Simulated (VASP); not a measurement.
# CoH4 (P6/mmm) in VASP: notebook

CoH4 is run at these levels: PBE; tasks: relaxation of cell and atoms.

Everything below comes from runs of VASP 6.6.1. Logs are shortened: lines on timing, memory, paths and dates and some standing lists are left out, and cuts for length are marked.

### Step 1. The cell of the first run

It takes space group P6/mmm (No. 191, hexagonal). Conventional cell: a = 3.077 Å, b = 3.077 Å, c = 5.507 Å, α = 90.00°, β = 90.00°, γ = 120.00°. Co (site symmetry 6/mmm) has 12 H at 1.86 Å within 2.5 Å. Within 1.4 Å of H (site symmetry 3m) lie 1 H at 1.07 Å.

The cell was built from a structure type or drawn by symmetry, and may not be a known phase.

### Step 2. Relaxation of cell and atoms, PBE, collinear spin, ferromagnetic start

INCAR

```
PREC     = Accurate       # precision mode
ENCUT    = 600            # plane-wave cutoff, eV
EDIFF    = 1E-7           # SCF threshold, eV
ISMEAR   = 0              # smearing method
SIGMA    = 0.1            # smearing width, eV
LREAL    = False          # projectors in reciprocal space
LASPH    = True           # aspherical terms in the spheres
NELM     = 200            # most SCF steps
ALGO     = Normal         # electronic algorithm
ISIF     = 3              # what is computed and relaxed
LWAVE    = False          # write WAVECAR
LCHARG   = False          # write CHGCAR
ISPIN    = 2              # spin polarisation
MAGMOM   = 3 0 0 0 0      # initial moments
LORBIT   = 11             # projections on sites
LMAXMIX  = 4              # l up to which the mixer works
GGA      = PE             # functional
IBRION   = 2              # ionic algorithm
NSW      = 90             # ionic steps
EDIFFG   = -0.04          # ionic threshold
GGA_COMPAT= False        
NELMIN   = 4
```

KPOINTS

```
regular mesh
0
Gamma
  6 6 4
```

POSCAR

```
CoH4
1.0
    3.0765869200      0.0000000000      0.0000000000
   -1.5382934600      2.6644024300      0.0000000000
    0.0000000000      0.0000000000      5.5066893300
Co H
1 4
Direct
    0.0000000000      0.0000000000      0.0000000000
    0.3333333300      0.6666666700      0.0974981300
    0.3333333300      0.6666666700      0.9025018700
    0.6666666700      0.3333333300      0.9025018700
    0.6666666700      0.3333333300      0.0974981300
```

Potentials or basis: VASP PAW PBE potentials, release 64 (Co_sv, H).

Started as:

```console
$ cat potpaw_PBE.64/Co_sv/POTCAR potpaw_PBE.64/H/POTCAR > POTCAR
$ mpirun -np 1 vasp_std > vasp.out
```

OUTCAR:

```text
PREC = Accurate
   ENCUT = 600
   EDIFF = 1E-7
   ISMEAR = 0
   LREAL = False
   LASPH = True
   NELM = 200
   ISIF = 3
   ISPIN = 2
   LORBIT = 11
   GGA = PE
   IBRION = 2
   NSW = 90
   EDIFFG = -0.04
   NELMIN = 4

 ion  position               nearest neighbor table
   1  0.000  0.000  0.000-
   2  0.333  0.667  0.097-
   3  0.333  0.667  0.903-
   4  0.667  0.333  0.903-
   5  0.667  0.333  0.097-

  LATTYP: Found a hexagonal cell.
 ALAT       =     3.0765869200
 C/A-ratio  =     1.7898695773

  Lattice vectors:

 A1 = (   3.0765869200,   0.0000000000,   0.0000000000)
 A2 = (  -1.5382934600,   2.6644024300,   0.0000000000)
 A3 = (   0.0000000000,   0.0000000000,   5.5066893300)

Analysis of symmetry for initial positions (statically):
=====================================================================
 Subroutine PRICEL returns:
 Original cell was already a primitive cell.

 Routine SETGRP: Setting up the symmetry group for a
 hexagonal supercell.

 Subroutine GETGRP returns: Found 24 space group operations
 (whereof 24 operations were pure point group operations)
 out of a pool of 24 trial point group operations.

The static configuration has the point symmetry D_6h.

Analysis of symmetry for dynamics (positions and initial velocities):
=====================================================================
 Subroutine PRICEL returns:
 Original cell was already a primitive cell.

 Routine SETGRP: Setting up the symmetry group for a
 hexagonal supercell.

 Subroutine GETGRP returns: Found 24 space group operations
 (whereof 24 operations were pure point group operations)
 out of a pool of 24 trial point group operations.

The dynamic configuration has the point symmetry D_6h.

Analysis of structural, dynamic, and magnetic symmetry:
=====================================================================
 Subroutine PRICEL returns:
 Original cell was already a primitive cell.

 Routine SETGRP: Setting up the symmetry group for a
 hexagonal supercell.

 Subroutine GETGRP returns: Found 24 space group operations
 (whereof 24 operations were pure point group operations)
 out of a pool of 24 trial point group operations.

The overall configuration has the point symmetry D_6h.

 Subroutine INISYM returns: Found 24 space group operations
 (whereof 24 operations are pure point group operations),
 and found     1 'primitive' translations

----------------------------------------------------------------------------------------

                                     Primitive cell

  volume of cell :      45.1398

  direct lattice vectors                    reciprocal lattice vectors
     3.076586920  0.000000000  0.000000000     0.325035510  0.187659339  0.000000000
    -1.538293460  2.664402430  0.000000000     0.000000000  0.375318679  0.000000000
     0.000000000  0.000000000  5.506689330     0.000000000  0.000000000  0.181597316

  length of vectors
     3.076586920  3.076586920  5.506689330     0.375318679  0.375318679  0.181597316

  position of ions in fractional coordinates (direct lattice)
     0.000000000  0.000000000  0.000000000
     0.333333330  0.666666670  0.097498130
     0.333333330  0.666666670  0.902501870
     0.666666670  0.333333330  0.902501870
     0.666666670  0.333333330  0.097498130

  ion indices of the primitive-cell ions
   primitive index   ion index
                 1           1
                 2           2
                 3           3
                 4           4
                 5           5

----------------------------------------------------------------------------------------

 KPOINTS: regular mesh

Automatic generation of k-mesh.
 Grid dimensions read from file:
 generate k-points for:    6    6    4

 Generating k-lattice:

  Cartesian coordinates                     Fractional coordinates (reciprocal lattice)
[... 37 lines left out ...]
  0.333333  0.333333  0.500000      2.000000
   k-points           NKPTS =     21   k-points in BZ     NKDIM =     21   number of bands    NBANDS=     16
   number of dos      NEDOS =    301   number of ions     NIONS =      5
   total plane-waves  NPLWV =  37632
   dimension x,y,z NGX =    28 NGY =   28 NGZ =   48
   dimension x,y,z NGXF=    56 NGYF=   56 NGZF=   96
   ions per type =               1   4
   NGX,Y,Z   is equivalent  to a cutoff of  15.13, 15.13, 14.49 a.u.
   NGXF,Y,Z  is equivalent  to a cutoff of  30.26, 30.26, 28.98 a.u.
 SYSTEM =  unknown system
   PREC   = accura    normal or accurate (medium, high low for compatibility)
   ISTART =      0    job   : 0-new  1-cont  2-samecut
   ICHARG =      2    charge: 1-file 2-atom 10-const
   ISPIN  =      2    spin polarized calculation?
   LNONCOLLINEAR =      F non collinear calculations
   LSORBIT =      F    spin-orbit coupling
   LASPH  =      T    aspherical Exc in radial PAW
   ENCUT  =  600.0 eV  44.10 Ry    6.64 a.u.   6.14  6.14 11.00*2*pi/ulx,y,z
   NELM   =    200;   NELMIN=  4; NELMDL= -5     # of ELM steps
   EDIFF  = 0.1E-06   stopping-criterion for ELM
   LREAL  =      F    real-space projection
   EDIFFG = -.4E-01   stopping-criterion for IOM
   NSW    =     90    number of steps for IOM
   IBRION =      2    ionic relax: 0-MD 1-quasi-New 2-CG
   NFREE  =      1    steps in history (QN), initial steepest desc. (CG)
   ISIF   =      3    stress and relaxation
   ISYM   =      2    0-nonsym 1-usesym 2-fastsym
   POTIM  = 0.5000    time-step for ionic-motion
   TEBEG  =    0.0;   TEEND  =   0.0 temperature during run
   PSTRESS=    0.0 pullay stress
   NELECT =      21.0000    total number of electrons
   NUPDOWN=      -1.0000    fix difference up-down
   EMIN   =  10.00;   EMAX   =-10.00  energy-range for DOS
   EFERMI =   0.00;   METHOD = LEGACY
   ISMEAR =     0;   SIGMA  =   0.10  broadening in eV -4-tet -1-fermi 0-gaus
   EFERMI_NEDOS =   21; number of points for ismear=-14 and -15
   IALGO  =     38    algorithm
   IMIX   =      4    mixing-type and parameters
     AMIX     =   0.40;   BMIX     =  1.00
     AMIX_MAG =   1.60;   BMIX_MAG =  1.00
  volume/ion in A,a.u.               =       9.03        60.92
  Fermi-wavevector in a.u.,A,eV,Ry     =   1.268512  2.397141 21.893459  1.609124
  Thomas-Fermi vector in A             =   2.401603
   LORBIT       =     11    0 simple, 1 ext, 2 COOP (PROOUT), +10 PAW based schemes
   GGA     = PE    functional components
   LHFCALC =     F    Hartree Fock is set to
   AEXX    =    0.0000 exact exchange contribution
   IVDW    =     0    specifies the selected vdW correction
   LEPSILON=     F    determine dielectric tensor
   LRPA    =     F    only Hartree local field effects (RPA)
 conjugate gradient relaxation of ions
 spin polarized calculation
 Gauss-broadening in eV      SIGMA  =   0.10
  energy-cutoff  :      600.00
  volume of cell :       45.14
 maximum number of plane-waves:      1533
 NGX is ok and might be reduce to    28
   NGX = 13   NGY = 13   NGZ = 21

--------------------------------------- Ionic step        1  -------------------------------------------

 number of electron      21.0000014 magnetization       0.4415817

 Free energy of the ion-electron system (eV)
  ---------------------------------------------------
  ext. energy  EPLUGINS =         0.00000000
  ---------------------------------------------------
  free energy    TOTEN  =       -16.77404231 eV

  energy without entropy =      -16.75888461  energy(sigma->0) =      -16.76646346

------------------------ aborting loop because EDIFF is reached ----------------------------------------

  FORCE on cell =-STRESS in cart. coord.  units (eV):
  Direction    XX          YY          ZZ          XY          YZ          ZX
  --------------------------------------------------------------------------------------
  -------------------------------------------------------------------------------------
  Total       -1.7491996     -1.7491996      1.0750596      0.0000000      0.0000000      0.0000000
  in kB      -62.0855272    -62.0855272     38.1578191      0.0000000      0.0000000      0.0000000
  external PRESSURE =     -28.6710784 kB  Pullay stress =       0.0000000 kB
[... 98 lines left out ...]
  FREE ENERGIE OF THE ION-ELECTRON SYSTEM (eV)
  ---------------------------------------------------
  free  energy   TOTEN  =       -17.4919249539 eV

  energy  without entropy=      -17.4810123520  energy(sigma->0) =      -17.48646865

 E-fermi :   6.1634     XC(G=0):  -9.7404

 val. band max:        6.1410577973   @ k =   0.3333   0.1667   0.5000
 cond. band min:       6.1933531600   @ k =   0.3333   0.1667   0.2500
 fundamental gap:      0.0522953627
 Fermi energy:         6.1634113393

 spin component 1

 k-point     1 :       0.0000    0.0000    0.0000
  band No.  band energies     occupation
      1     -89.5902      1.00000
      2     -52.8114      1.00000
      3     -52.5929      1.00000
      4     -52.5929      1.00000
      5      -9.8955      1.00000
      6      -7.3155      1.00000
[... 778 lines left out ...]
      3     -53.1333      1.00000
      4     -52.6619      1.00000
      5      -0.9492      1.00000
      6      -0.9492      1.00000
[... 8 lines left out ...]
     15      12.6629      0.00000
     16      18.8698      0.00000

[... ionic steps 4 to 7 ...]

--------------------------------------- Ionic step        8  -------------------------------------------

 number of electron      20.9999995 magnetization       0.0000632

------------------------ aborting loop because EDIFF is reached ----------------------------------------
[... 73 lines left out ...]
--------------------------------------- Ionic step       10  -------------------------------------------

 number of electron      20.9999971 magnetization       0.0008501

 Free energy of the ion-electron system (eV)
  ---------------------------------------------------
  ext. energy  EPLUGINS =         0.00000000
  ---------------------------------------------------
  free energy    TOTEN  =       -18.66851815 eV

  energy without entropy =      -18.65801161  energy(sigma->0) =      -18.66326488

 E-fermi :   2.8100     XC(G=0):  -8.6405

 val. band max:        2.7547558650   @ k =   0.1667   0.1667   0.2500
 cond. band min:       2.8148892066   @ k =   0.1667   0.1667   0.0000
 fundamental gap:      0.0601333416
 Fermi energy:         2.8100459334

 spin component 1

 k-point     1 :       0.0000    0.0000    0.0000
  band No.  band energies     occupation
      1     -92.0214      1.00000
      2     -55.3625      1.00000
      3     -55.3625      1.00000
      4     -55.1652      1.00000
      5     -10.2008      1.00000
      6      -5.9661      1.00000
[... 822 lines left out ...]
  FREE ENERGIE OF THE ION-ELECTRON SYSTEM (eV)
  ---------------------------------------------------
  free  energy   TOTEN  =       -18.6685181466 eV

  energy  without entropy=      -18.6580116056  energy(sigma->0) =      -18.66326488

 reached required accuracy - stopping structural energy minimisation

 total charge

# of ion       s       p       d       tot
------------------------------------------
    1        2.170   6.124   6.930  15.224
    2        0.473   0.030   0.000   0.503
    3        0.473   0.030   0.000   0.503
    4        0.473   0.030   0.000   0.503
    5        0.473   0.030   0.000   0.503
--------------------------------------------------
tot          4.060   6.243   6.930  17.234

 magnetization (x)

# of ion       s       p       d       tot
------------------------------------------
    1        0.000   0.000   0.001   0.001
    2       -0.000   0.000   0.000  -0.000
    3       -0.000   0.000   0.000  -0.000
    4       -0.000   0.000   0.000  -0.000
    5       -0.000   0.000   0.000  -0.000
--------------------------------------------------
tot         -0.000   0.000   0.001   0.001
```

Wall time 6 min (1 thread of Intel Xeon Platinum 8375C at 2.90GHz (Ice Lake), shared host); peak memory 0.23 GiB.

Results:

| Property | Result |
| --- | --- |
| Free energy | -18.6685 eV |
| Relaxed volume | 7.37 Å³/atom |
| Relaxed cell | a = 2.636 Å, b = 2.636 Å, c = 6.121 Å, α = 90.00°, β = 90.00°, γ = 120.00° |
| Space group after relaxing (to 0.1 Å) | P6/mmm (No. 191) |
| Energy gained by relaxing | 378.9 meV/atom |
| Ionic steps | 10 |
| Pressure after relaxing | -0.4 GPa |
| Largest force after relaxing | 0.020 eV/Å |
| Net moment | 0.00 μB per cell |
| Valence electrons inside the program's atomic spheres | Co 15.22; H 0.50 |

Forces in eV/Å, atoms in the order of the input:
```
Co   0.000  0.000  0.000
H    0.000  0.000  0.020
H    0.000  0.000 -0.020
H    0.000  0.000 -0.020
H    0.000  0.000  0.020
```

Stress tensor (GPa, compression positive):
```
-0.18  0.00  0.00
 0.00 -0.18  0.00
 0.00  0.00 -0.74
```

The path:
```csv
step,energy change (eV),largest force (eV/Å),pressure (GPa),volume (Å³)
1,0.0000,0.6301,-2.87,45.14
2,-0.1850,0.9086,-3.44,44.08
3,-0.7179,1.2307,-3.17,41.78
4,-1.6507,0.8971,3.74,37.14
5,0.2089,0.0570,50.70,27.93
6,-1.8103,0.4358,9.01,34.92
7,-1.8650,0.1651,0.62,36.30
8,-1.8746,0.0048,2.75,35.91
9,-1.8922,0.0108,0.69,36.50
10,-1.8945,0.0205,-0.37,36.83
```

Final structure:
```
CELL_PARAMETERS angstrom
2.63582 0.00000 0.00000
-1.31791 2.28269 0.00000
0.00000 0.00000 6.12079
ATOMIC_POSITIONS crystal
Co 0.00000 0.00000 0.00000
H 0.33333 0.66667 0.15710
H 0.33333 0.66667 0.84290
H 0.66667 0.33333 0.84290
H 0.66667 0.33333 0.15710
```

Caveat: the k points lie up to 0.46 Å⁻¹ apart in the final cell; the volume moved by over 15 % at a fixed basis, so the end points are rough.

### Step 3. Relaxation of cell and atoms, PBE

This run uses another cell than the first one, of 6.27 Å³/atom.

INCAR

```
SYSTEM = CoH4
PREC = Accurate
ENCUT = 600
EDIFF = 1E-6
ISMEAR = 0
SIGMA = 0.1
LREAL = .FALSE.
LASPH = .TRUE.
NELM = 80
ALGO = Normal
ISIF = 3
LWAVE = .FALSE.
LCHARG = .FALSE.
GGA = PE
IBRION = 2
NSW = 100
EDIFFG = -0.01
```

KPOINTS

```
Automatic mesh
0
G
  18 18 8
  0 0 0
```

POSCAR

```
CoH4
1.0
    2.6363322946      0.0000000000      0.0000000000
   -1.3181661473      2.2831307400      0.0000000000
    0.0000000000      0.0000000000      5.2073667974
Co H
1 4
Direct
    0.0000000000      0.0000000000      0.0000000000
    0.3333333333      0.6666666667      0.1858572696
    0.3333333333      0.6666666667      0.8141427304
    0.6666666667      0.3333333333      0.8141427304
    0.6666666667      0.3333333333      0.1858572696
```

Potentials or basis: VASP PAW PBE potentials, release 64 (Co, H).

Started as:

```console
$ cat potpaw_PBE.64/Co/POTCAR potpaw_PBE.64/H/POTCAR > POTCAR
$ mpirun -np 1 vasp_std > vasp.out
```

It took 29 s on 1 thread of Intel Xeon 6975P-C (Granite Rapids), shared host; peak memory 0.22 GiB.

The run converged. Its results:

| Property | Result |
| --- | --- |
| Free energy | -18.5432 eV |
| Pressure after relaxing | 0.0 GPa |
| Largest force after relaxing | 0.003 eV/Å |
| Band gap on the k mesh | zero (an odd number of electrons rules out a gap without spin polarisation) |

Forces on the atoms (eV/Å):
```
Co   0.000  0.000  0.000
H    0.000  0.000  0.003
H    0.000  0.000 -0.003
H    0.000  0.000 -0.003
H    0.000  0.000  0.003
```

Final structure:
```
Co H
1.0
     2.63633    0.00000    0.00000
    -1.31817    2.28313    0.00000
     0.00000    0.00000    5.20737
Co H
1 4
Cartesian
  0.0000 0.0000 0.0000
  0.0000 1.5221 0.9678
  0.0000 1.5221 4.2395
  1.3182 0.7610 4.2395
  1.3182 0.7610 0.9678
```

Levels at points of the mesh, in eV from the Fermi level:
| k point | band 3 | band 4 | band 5 | band 6 | band 7 | band 8 | band 9 | band 10 |
| --- | --- | --- | --- | --- | --- | --- | --- | --- |
| (0.00, 0.00, 0.00) | -3.09 | -2.25 | -2.25 | -0.93 | -0.93 | 2.97 | 6.59 | 9.66 |
| (0.50, 0.00, 0.00) | -6.81 | -1.53 | -1.37 | -0.50 | -0.39 | 1.61 | 2.96 | 7.45 |
| (0.00, 0.00, 0.50) | -2.70 | -2.25 | -2.25 | -0.93 | -0.93 | 4.68 | 6.63 | 7.47 |
| (0.50, 0.00, 0.50) | -6.87 | -1.42 | -1.38 | -0.91 | -0.39 | 1.80 | 2.50 | 9.93 |

Caveat: the relaxation stopped at its first step, so nothing moved; the run has no spin polarisation. Spin polarisation is off, so any magnetic state and its effect on volume and gap are missing.

### Step 4. Relaxation of cell and atoms, PBE

This run uses another cell than the first one, of 6.87 Å³/atom.

INCAR

```
SYSTEM = CoH4
PREC = Accurate ; ENCUT = 600
EDIFF = 1E-6 ; ISMEAR = 0
SIGMA = 0.1 ; LREAL = .FALSE.
LASPH = .TRUE. ; NELM = 80
ALGO = Normal ; ISIF = 3
LWAVE = .FALSE. ; LCHARG = .FALSE.
GGA = PE ; IBRION = 2
NSW = 100 ; EDIFFG = -0.01
```

KPOINTS

```
regular mesh
0
G
  18 18 8
  0 0 0
```

POSCAR

```
CoH4
1.0
    2.6348480565      0.0000000000      0.0000000000
   -1.3174240282      2.2818453520      0.0000000000
    0.0000000000      0.0000000000      5.7165446511
Co H
1 4
Direct
    0.0000000000      0.0000000000      0.0000000000
    0.3333333333      0.6666666667      0.1691321579
    0.3333333333      0.6666666667      0.8308678421
    0.6666666667      0.3333333333      0.8308678421
    0.6666666667      0.3333333333      0.1691321579
```

Started as:

```console
$ cat potpaw_PBE.64/Co/POTCAR potpaw_PBE.64/H/POTCAR > POTCAR
$ mpirun -np 1 vasp_std > vasp.out
```

Run time: 43 s. Hardware: 1 thread of Intel Xeon 6975P-C (Granite Rapids), shared host; peak memory 0.25 GiB.

It converged, with:

| Item | Value |
| --- | --- |
| Free energy | -18.5417 eV |
| Relaxed volume | 6.88 Å³/atom |
| Relaxed cell | a = 2.636 Å, b = 2.636 Å, c = 5.717 Å, α = 90.00°, β = 90.00°, γ = 120.00° |
| Space group after relaxing (to 0.1 Å) | P6/mmm (No. 191) |
| Energy gained by relaxing | 0.0 meV/atom |
| Ionic steps | 2 |
| Pressure after relaxing | 0.0 GPa |
| Largest force after relaxing | 0.006 eV/Å |
| Band gap on the k mesh | zero (an odd number of electrons rules out a gap without spin polarisation) |

Forces in eV/Å, atoms in the order of the input:
```
Co   0.000  0.000  0.000
H    0.000  0.000  0.006
H    0.000  0.000 -0.006
H    0.000  0.000 -0.006
H    0.000  0.000  0.006
```

Final structure:
```
Co H
1.0
     2.63571    0.00000    0.00000
    -1.31786    2.28260    0.00000
     0.00000    0.00000    5.71696
Co H
1 4
Direct
  0.00000 0.00000 0.00000
  0.33333 0.66667 0.16923
  0.33333 0.66667 0.83077
  0.66667 0.33333 0.83077
  0.66667 0.33333 0.16923
```

Levels at points of the mesh, in eV from the Fermi level:
```csv
k point,band 4,band 5,band 6,band 7,band 8,band 9,band 10
"(0.00, 0.00, 0.00)",-2.25,-2.25,-0.94,-0.94,2.77,6.61,9.64
"(0.50, 0.00, 0.00)",-1.50,-1.38,-0.61,-0.39,1.66,2.85,7.63
"(0.00, 0.00, 0.50)",-2.25,-2.25,-0.94,-0.94,4.00,6.37,6.63
"(0.50, 0.00, 0.50)",-1.45,-1.38,-0.79,-0.39,1.75,2.61,9.78
```

Caveat: the run has no spin polarisation.
